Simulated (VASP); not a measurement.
CuO, 6 atoms in the cell. It takes space group P4/mmm (No. 123, tetragonal). The conventional cell has a = 4.161 Å, b = 4.161 Å, c = 3.888 Å, α = 90.00°, β = 90.00°, γ = 90.00°. Cu (site symmetry mmm) has 4 O at 1.94 to 2.08 Å within 2.6 Å. Within 2.6 Å of Cu (site symmetry 4/mmm) lie 6 O at 1.94 to 2.08 Å. Within 2.6 Å of O (site symmetry 4/mmm) lie 6 Cu at 1.94 to 2.08 Å. Within 2.6 Å of O (site symmetry mmm) lie 4 Cu at 1.94 to 2.08 Å. 

```yaml
Program: VASP 6.6.1
Task: relaxation of cell and atoms
Functional: PBEsol
Potentials_or_basis: VASP PAW PBE potentials, release 64 (Cu, O)
Cutoff: 600 eV
k_mesh: 7 × 7 × 7
Occupations: fermi-dirac, width 0.05 eV
Spin: no spin polarisation
Target_pressure: 30 GPa
Dipole_correction: no
Further_INCAR_settings: ALGO = Normal; EDIFF = 1e-06; IBRION = 2; EDIFFG = -0.01; NSW = 60; ISIF = 3
```

Potentials or basis: VASP PAW PBE potentials, release 64 (Cu, O).

The run is started by

```sh
$ cat potpaw_PBE.64/Cu/POTCAR potpaw_PBE.64/O/POTCAR > POTCAR
$ mpirun -np 1 vasp_std > vasp.out
```

Hardware: 1 thread of Intel(R) Xeon(R) Platinum 8488C (Sapphire Rapids) (shared host).

Task: Estimate the wall time of this run.

Result: Run time: 12 min on 1 thread of Intel(R) Xeon(R) Platinum 8488C (Sapphire Rapids), with other jobs on the host, peak memory 0.24 GiB. Counts: scf iterations 115, k points 40, ion steps 11.
